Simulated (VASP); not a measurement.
Set up this calculation in VASP 6.6.1, as the native input.

* Task: single point
* Functional: LDA
* Potentials or basis: VASP PAW LDA potentials, release 64 (K_sv, Rb_sv)
* Cutoff: 500 eV
* k mesh: 4 × 4 × 4
* Occupations: fermi-dirac, width 0.01 eV
* Spin: no spin polarisation
* Dipole correction: no
* Further INCAR settings: ALGO = Normal; EDIFF = 1e-06; NBANDS = 26

The structure of KRb3 lies in POSCAR:

```
KRb3
1.0
    7.1414850000      0.0000000000      0.0000000000
    0.0000000000      7.1414850000      0.0000000000
    0.0000000000      0.0000000000      7.1414850000
K Rb
1 3
Direct
    0.0000000000      0.0000000000      0.0000000000
    0.0000000000      0.5000000000      0.5000000000
    0.5000000000      0.0000000000      0.5000000000
    0.5000000000      0.5000000000      0.0000000000
```

These files were run (other wordings do the same):

INCAR

```
SYSTEM = KRb3
PREC = Accurate
ENCUT = 500
EDIFF = 1E-6
ISMEAR = -1
SIGMA = 0.01
LREAL = .False.
LASPH = .True.
NELM = 120
ALGO = Normal
ISIF = 2
LWAVE = .False.
LCHARG = .False.
GGA = CA
NBANDS = 26
GGA_COMPAT = .False.
```

KPOINTS

```
Automatic mesh
0
Gamma
  4 4 4
  0 0 0
```

Potentials or basis: VASP PAW LDA potentials, release 64 (K_sv, Rb_sv).

Command:

```bash
$ cat potpaw_LDA.64/K_sv/POTCAR potpaw_LDA.64/Rb_sv/POTCAR > POTCAR
$ mpirun -np 1 vasp_std > vasp.out
```

Results of the run:

```json
{"Pressure": "-0.5 GPa", "Band gap on the k mesh": "zero (bands 18 and 19 overlap by 0.91 eV)"}
```

Run time: 85 s on 1 thread of Intel(R) Xeon(R) Processor (Emerald Rapids), on a shared host, peak memory 0.33 GiB.
